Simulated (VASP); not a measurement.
# Si8N in VASP: single point with PBE+D3(BJ)

Aim: the single point of Si8N with PBE+D3(BJ).

Everything below comes from runs of VASP 6.6.1. Logs are shortened: lines on timing, memory, paths and dates and some standing lists are left out, and cuts for length are marked.

### Step 1. The cell of the first run

The cell holds a slab with vacuum, 18 atoms: a = 7.631 Å, b = 6.313 Å, c = 23.032 Å, α = 90.00°, β = 90.00°, γ = 90.00°.

### Step 2. Single point, PBE+D3(BJ)

Contents of INCAR:

```
SYSTEM = Si8N
ALGO = Normal ; DIPOL = 0.5 0.5 0.295
EDIFF = 1E-6 ; ENCUT = 1000
GGA = PE ; GGA_COMPAT = .FALSE.
IDIPOL = 3 ; ISIF = 2
ISMEAR = 0 ; IVDW = 12
LASPH = .TRUE. ; LCHARG = .FALSE.
LDIPOL = .TRUE. ; LREAL = Auto
LWAVE = .FALSE. ; NBANDS = 52
NELM = 120 ; NELMDL = -8
PREC = Accurate ; SIGMA = 0.05
```

Contents of KPOINTS:

```
k-points
0
G
  4 4 1
  0 0 0
```

Contents of POSCAR:

```
Si8N
1.0
    7.6310340417      0.0000000000      0.0000000000
    0.0000000000      6.3129357835      0.0000000000
    0.0000000000      0.0000000000     23.0318711348
Si N
16 2
Direct
    0.0000000000      0.9369021389      0.1736723854
    0.5000000000      0.9369021389      0.1736723854
    0.0000000000      0.5630978611      0.1736723854
    0.5000000000      0.5630978611      0.1736723854
    0.2500000000      0.4369021389      0.2214950258
    0.7500000000      0.4369021389      0.2214950258
    0.2500000000      0.0630978611      0.2214950258
    0.7500000000      0.0630978611      0.2214950258
    0.2500000000      0.9332664455      0.3177235001
    0.7500000000      0.9332664455      0.3177235001
    0.2500000000      0.5667335545      0.3177235001
    0.7500000000      0.5667335545      0.3177235001
    0.0000000000      0.4266292811      0.3574121741
    0.5000000000      0.4266292811      0.3574121741
    0.0000000000      0.0733707189      0.3574121741
    0.5000000000      0.0733707189      0.3574121741
    0.2500000000      1.1766292811      0.4920082727
    0.2500000000      1.1766292811      0.5397681787
```

Potentials or basis: VASP PAW PBE potentials, release 64 (Si, N_h).

Started as:

```sh
> cat potpaw_PBE.64/Si/POTCAR potpaw_PBE.64/N_h/POTCAR > POTCAR
> mpirun -np 1 vasp_std > vasp.out
```

OUTCAR:

```text
SYSTEM = Si8N
   EDIFF = 1E-6
   ENCUT = 1000
   GGA = PE
   ISIF = 2
   ISMEAR = 0
   IVDW = 12
   LASPH = .TRUE.
   LREAL = Auto
   NELM = 120
   NELMDL = -8
   PREC = Accurate
 IVDW          = 12

 ion  position               nearest neighbor table
   1  0.000  0.937  0.174-   7 2.34   8 2.34   3 2.36
   2  0.500  0.937  0.174-   7 2.34   8 2.34   4 2.36
   3  0.000  0.563  0.174-   5 2.34   6 2.34   1 2.36
   4  0.500  0.563  0.174-   5 2.34   6 2.34   2 2.36
   5  0.250  0.437  0.221-   3 2.34   4 2.34   7 2.36  11 2.36
   6  0.750  0.437  0.221-   3 2.34   4 2.34   8 2.36  12 2.36
   7  0.250  0.063  0.221-   1 2.34   2 2.34   5 2.36   9 2.36
   8  0.750  0.063  0.221-   1 2.34   2 2.34   6 2.36  10 2.36
   9  0.250  0.933  0.318-  15 2.29  16 2.29  11 2.31   7 2.36
  10  0.750  0.933  0.318-  15 2.29  16 2.29  12 2.31   8 2.36
  11  0.250  0.567  0.318-  13 2.29  14 2.29   9 2.31   5 2.36
  12  0.750  0.567  0.318-  13 2.29  14 2.29  10 2.31   6 2.36
  13  0.000  0.427  0.357-  15 2.23  12 2.29  11 2.29
  14  0.500  0.427  0.357-  16 2.23  12 2.29  11 2.29
  15  0.000  0.073  0.357-  13 2.23  10 2.29   9 2.29
  16  0.500  0.073  0.357-  14 2.23  10 2.29   9 2.29
  17  0.250  0.177  0.492-  18 1.10
  18  0.250  0.177  0.540-  17 1.10

  LATTYP: Found a simple orthorhombic cell.
 ALAT       =     6.3129357835
 B/A-ratio  =     1.2087932308
 C/A-ratio  =     3.6483613844

  Lattice vectors:

 A1 = (   0.0000000000,  -6.3129357835,   0.0000000000)
 A2 = (   7.6310340417,   0.0000000000,   0.0000000000)
 A3 = (   0.0000000000,   0.0000000000,  23.0318711348)

Analysis of symmetry for initial positions (statically):
=====================================================================
 Subroutine PRICEL returns:
 Original cell was already a primitive cell.

 Routine SETGRP: Setting up the symmetry group for a
 simple orthorhombic supercell.

 Subroutine GETGRP returns: Found  2 space group operations
 (whereof  1 operations were pure point group operations)
 out of a pool of  8 trial point group operations.

The static configuration has the point symmetry C_1 .
 The point group associated with its full space group is C_1h.

Analysis of symmetry for dynamics (positions and initial velocities):
=====================================================================
 Subroutine PRICEL returns:
 Original cell was already a primitive cell.

 Routine SETGRP: Setting up the symmetry group for a
 simple orthorhombic supercell.

 Subroutine GETGRP returns: Found  2 space group operations
 (whereof  1 operations were pure point group operations)
 out of a pool of  8 trial point group operations.

The dynamic configuration has the point symmetry C_1 .
 The point group associated with its full space group is C_1h.

 Subroutine INISYM returns: Found  2 space group operations
 (whereof  1 operations are pure point group operations),
 and found     1 'primitive' translations

----------------------------------------------------------------------------------------

                                     Primitive cell

  volume of cell :    1109.5426

  direct lattice vectors                    reciprocal lattice vectors
     7.631034042  0.000000000  0.000000000     0.131043839  0.000000000  0.000000000
     0.000000000  6.312935784  0.000000000     0.000000000  0.158404906  0.000000000
     0.000000000  0.000000000 23.031871135     0.000000000  0.000000000  0.043418096

  length of vectors
     7.631034042  6.312935784 23.031871135     0.131043839  0.158404906  0.043418096

  position of ions in fractional coordinates (direct lattice)
     0.000000000  0.936902139  0.173672385
     0.500000000  0.936902139  0.173672385
     0.000000000  0.563097861  0.173672385
     0.500000000  0.563097861  0.173672385
     0.250000000  0.436902139  0.221495026
     0.750000000  0.436902139  0.221495026
[... 10 lines left out ...]
     0.250000000  0.176629281  0.492008273
     0.250000000  0.176629281  0.539768179

  ion indices of the primitive-cell ions
   primitive index   ion index
                 1           1
                 2           2
                 3           3
                 4           4
                 5           5
                 6           6
[... 10 lines left out ...]
                17          17
                18          18

----------------------------------------------------------------------------------------

 KPOINTS: k-points

Automatic generation of k-mesh.
 Grid dimensions read from file:
 generate k-points for:    4    4    1

 Generating k-lattice:

  Cartesian coordinates                     Fractional coordinates (reciprocal lattice)
     0.032760960  0.000000000  0.000000000     0.250000000  0.000000000  0.000000000
     0.000000000  0.039601227  0.000000000     0.000000000  0.250000000  0.000000000
     0.000000000  0.000000000  0.043418096     0.000000000  0.000000000  1.000000000

  Length of vectors
     0.032760960  0.039601227  0.043418096

  Shift w.r.t. Gamma in fractional coordinates (k-lattice)
     0.000000000  0.000000000  0.000000000

 Subroutine IBZKPT returns following result:
 ===========================================

 Found      9 irreducible k-points:

 Following reciprocal coordinates:
            Coordinates               Weight
  0.000000  0.000000  0.000000      1.000000
  0.250000  0.000000  0.000000      2.000000
  0.500000  0.000000  0.000000      1.000000
  0.000000  0.250000  0.000000      2.000000
  0.250000  0.250000  0.000000      4.000000
  0.500000  0.250000  0.000000      2.000000
  0.000000  0.500000  0.000000      1.000000
  0.250000  0.500000  0.000000      2.000000
  0.500000  0.500000  0.000000      1.000000
   k-points           NKPTS =      9   k-points in BZ     NKDIM =      9   number of bands    NBANDS=     52
   number of dos      NEDOS =    301   number of ions     NIONS =     18
   total plane-waves  NPLWV = ******
   dimension x,y,z NGX =    80 NGY =   70 NGZ =  240
   dimension x,y,z NGXF=   160 NGYF=  140 NGZF=  480
   ions per type =              16   2
   NGX,Y,Z   is equivalent  to a cutoff of  17.43, 18.43, 17.32 a.u.
   NGXF,Y,Z  is equivalent  to a cutoff of  34.86, 36.87, 34.65 a.u.
 SYSTEM =  Si8N
   PREC   = accura    normal or accurate (medium, high low for compatibility)
   ISTART =      0    job   : 0-new  1-cont  2-samecut
   ICHARG =      2    charge: 1-file 2-atom 10-const
   ISPIN  =      1    spin polarized calculation?
   LNONCOLLINEAR =      F non collinear calculations
   LSORBIT =      F    spin-orbit coupling
   LASPH  =      T    aspherical Exc in radial PAW
   ENCUT  = 1000.0 eV  73.50 Ry    8.57 a.u.  19.68 16.28 59.39*2*pi/ulx,y,z
   NELM   =    120;   NELMIN=  2; NELMDL= -8     # of ELM steps
   EDIFF  = 0.1E-05   stopping-criterion for ELM
   LREAL  =      T    real-space projection
   EDIFFG = 0.1E-04   stopping-criterion for IOM
   NSW    =      0    number of steps for IOM
   IBRION =     -1    ionic relax: 0-MD 1-quasi-New 2-CG
   NFREE  =      0    steps in history (QN), initial steepest desc. (CG)
   ISIF   =      2    stress and relaxation
   ISYM   =      2    0-nonsym 1-usesym 2-fastsym
   POTIM  = 0.5000    time-step for ionic-motion
   TEBEG  =    0.0;   TEEND  =   0.0 temperature during run
   PSTRESS=    0.0 pullay stress
   NELECT =      74.0000    total number of electrons
   NUPDOWN=      -1.0000    fix difference up-down
   EMIN   =  10.00;   EMAX   =-10.00  energy-range for DOS
   EFERMI =   0.00;   METHOD = LEGACY
   ISMEAR =     0;   SIGMA  =   0.05  broadening in eV -4-tet -1-fermi 0-gaus
   EFERMI_NEDOS =   21; number of points for ismear=-14 and -15
   IALGO  =     38    algorithm
   IMIX   =      4    mixing-type and parameters
     AMIX     =   0.40;   BMIX     =  1.00
     AMIX_MAG =   1.60;   BMIX_MAG =  1.00
  volume/ion in A,a.u.               =      61.64       415.98
  Fermi-wavevector in a.u.,A,eV,Ry     =   0.663902  1.254593  5.996986  0.440766
  Thomas-Fermi vector in A             =   1.737424
   LORBIT       =      0    0 simple, 1 ext, 2 COOP (PROOUT), +10 PAW based schemes
   GGA     = PE    functional components
   LHFCALC =     F    Hartree Fock is set to
   AEXX    =    0.0000 exact exchange contribution
   IVDW    =    12    specifies the selected vdW correction
   LEPSILON=     F    determine dielectric tensor
   LRPA    =     F    only Hartree local field effects (RPA)
 non-spin polarized calculation
 Gauss-broadening in eV      SIGMA  =   0.05
  energy-cutoff  :     1000.00
  volume of cell :     1109.54
 maximum number of plane-waves:     79809
 NGX is ok and might be reduce to    80

 number of electron      74.0000000 magnetization

 dipolmoment           0.000000      0.000000     -0.034350 electrons x Angstroem

 Free energy of the ion-electron system (eV)
  ---------------------------------------------------
  ext. energy  EPLUGINS =         0.00000000
  ---------------------------------------------------
  free energy    TOTEN  =       -95.57386426 eV

  energy without entropy =      -95.56881883  energy(sigma->0) =      -95.57134154

 E-fermi :  -1.4681     XC(G=0):  -3.6719

 val. band max:       -1.5282366775   @ k =   0.0000   0.2500   0.0000
 cond. band min:      -1.4212297295   @ k =   0.2500   0.5000   0.0000
 fundamental gap:      0.1070069480
 Fermi energy:        -1.4680759510

 k-point     1 :       0.0000    0.0000    0.0000
  band No.  band energies     occupation
      1     -25.1736      2.00000
      2     -13.1255      2.00000
      3     -11.8115      2.00000
      4     -11.4334      2.00000
      5     -10.7591      2.00000
      6     -10.5070      2.00000
[... 41 lines left out ...]
     48       1.5766      0.00000
     49       1.6067      0.00000

 k-point     2 :       0.2500    0.0000    0.0000
  band No.  band energies     occupation
      1     -25.1736      2.00000
      2     -12.9884      2.00000
      3     -11.9588      2.00000
      4     -11.6722      2.00000
      5     -10.6294      2.00000
      6     -10.6182      2.00000
[... 41 lines left out ...]
     48       1.3561      0.00000
     49       1.4705      0.00000

 k-point     3 :       0.5000    0.0000    0.0000
  band No.  band energies     occupation
      1     -25.1736      2.00000
      2     -12.5872      2.00000
      3     -12.5838      2.00000
      4     -11.2648      2.00000
      5     -11.2588      2.00000
      6     -10.4860      2.00000
[... 41 lines left out ...]
     48       2.1407      0.00000
     49       2.1428      0.00000

 k-point     4 :       0.0000    0.2500    0.0000
  band No.  band energies     occupation
      1     -25.1736      2.00000
      2     -12.9231      2.00000
      3     -11.6174      2.00000
      4     -11.4269      2.00000
      5     -11.2481      2.00000
      6     -10.4911      2.00000
[... 197 lines left out ...]
     48       0.8865      0.00000
     49       0.9455      0.00000

 k-point     8 :       0.2500    0.5000    0.0000
  band No.  band energies     occupation
      1     -25.1736      2.00000
      2     -12.2294      2.00000
      3     -12.1588      2.00000
      4     -11.1996      2.00000
      5     -11.1969      2.00000
      6     -10.9694      2.00000
[... 41 lines left out ...]
     48       1.2140      0.00000
     49       1.2861      0.00000

 k-point     9 :       0.5000    0.5000    0.0000
  band No.  band energies     occupation
      1     -25.1736      2.00000
      2     -11.8297      2.00000
      3     -11.8247      2.00000
      4     -11.7732      2.00000
      5     -11.7705      2.00000
      6     -10.6394      2.00000
[... 41 lines left out ...]
     48       1.9086      0.00000
     49       1.9177      0.00000
 [bands above 49 left out]

------------------------ aborting loop because EDIFF is reached ----------------------------------------

 vacuum level on the upper side and lower side of the slab       (xc-potential included)        -0.211        -0.088

 Edisp (eV)   -4.28636

 E8    (eV) :    -1.8461

  FORCE on cell =-STRESS in cart. coord.  units (eV):
  Direction    XX          YY          ZZ          XY          YZ          ZX
  --------------------------------------------------------------------------------------
  -------------------------------------------------------------------------------------
  Total       3.72802    -1.96349    -2.61438     0.00000    -0.01703     0.00000
  in kB       5.38326    -2.83528    -3.77515     0.00000    -0.02459     0.00000
  external pressure =       -0.41 kB  Pullay stress =        0.00 kB

 VOLUME and BASIS-vectors are now :
 -----------------------------------------------------------------------------
  energy-cutoff  :     1000.00
  volume of cell :     1109.54
      direct lattice vectors                 reciprocal lattice vectors
     7.631034042  0.000000000  0.000000000     0.131043839  0.000000000  0.000000000
     0.000000000  6.312935784  0.000000000     0.000000000  0.158404906  0.000000000
     0.000000000  0.000000000 23.031871135     0.000000000  0.000000000  0.043418096

 POSITION                                       TOTAL-FORCE (eV/Angst)
 -----------------------------------------------------------------------------------
      0.00000      5.91460      4.00000        -0.001237     -0.759694      0.624590
      3.81552      5.91460      4.00000         0.001237     -0.759694      0.624590
      0.00000      3.55480      4.00000         0.003841      0.761013      0.631335
      3.81552      3.55480      4.00000        -0.003841      0.761013      0.631335
      1.90776      2.75814      5.10144         0.000000      0.006219     -0.601145
      5.72328      2.75814      5.10144         0.000000      0.003081     -0.602011
[... 10 lines left out ...]
      1.90776      1.11505     11.33187         0.000000     -0.009438     -0.449265
      1.90776      1.11505     12.43187         0.000000      0.004180      0.470750
 -----------------------------------------------------------------------------------
    total drift:                                0.000000     -0.001350     -0.090769

  FREE ENERGIE OF THE ION-ELECTRON SYSTEM (eV)
  ---------------------------------------------------
  free  energy   TOTEN  =       -99.8602269618 eV

  energy  without entropy=      -99.8551815320  energy(sigma->0) =      -99.85770425

 vacuum level on the upper side and lower side of the slab         3.025         3.153
```

Wall time 58 min (1 thread of Intel Xeon Platinum 8488C (Sapphire Rapids), shared host); peak memory 2.4 GiB.

Results:

| Quantity | Value |
| --- | --- |
| Free energy | -99.8602 eV |
| Largest force | 0.989 eV/Å |
| Band gap on the k mesh | zero (bands 37 and 38 overlap by 0.38 eV) |
| Dispersion energy per atom | -0.238 eV |

Forces in eV/Å, atoms in the order of the input:
```
Si  -0.001 -0.760  0.625
Si   0.001 -0.760  0.625
Si   0.004  0.761  0.631
Si  -0.004  0.761  0.631
Si   0.000  0.006 -0.601
Si   0.000  0.003 -0.602
Si   0.000 -0.002 -0.597
Si   0.000 -0.006 -0.595
Si   0.000 -0.013  0.015
Si   0.000 -0.002 -0.007
Si   0.000  0.006  0.000
Si   0.000  0.003 -0.001
Si  -0.016 -0.055 -0.028
Si   0.016 -0.055 -0.028
Si  -0.020  0.059 -0.046
Si   0.020  0.059 -0.046
N    0.000 -0.009 -0.449
N    0.000  0.004  0.471
```

Levels at points of the mesh, in eV from the Fermi level:
| k point | band 33 | band 34 | band 35 | band 36 | band 37 | band 38 | band 39 | band 40 | band 41 | band 42 |
| --- | --- | --- | --- | --- | --- | --- | --- | --- | --- | --- |
| (0.00, 0.00, 0.00) | -1.03 | -0.89 | -0.61 | -0.10 | -0.07 | 0.05 | 0.30 | 1.20 | 1.46 | 1.71 |
| (0.50, 0.00, 0.00) | -1.63 | -1.19 | -1.14 | -0.12 | -0.10 | 0.72 | 0.73 | 1.35 | 1.35 | 1.89 |
| (0.00, 0.50, 0.00) | -1.08 | -1.03 | -0.98 | -0.97 | -0.53 | 0.22 | 0.43 | 0.76 | 0.95 | 1.68 |
| (0.50, 0.50, 0.00) | -1.90 | -0.67 | -0.62 | -0.46 | -0.46 | 0.28 | 0.28 | 0.51 | 0.51 | 2.39 |

The gap in the log of VASP goes by the Fermi energy; the results here count the filled bands.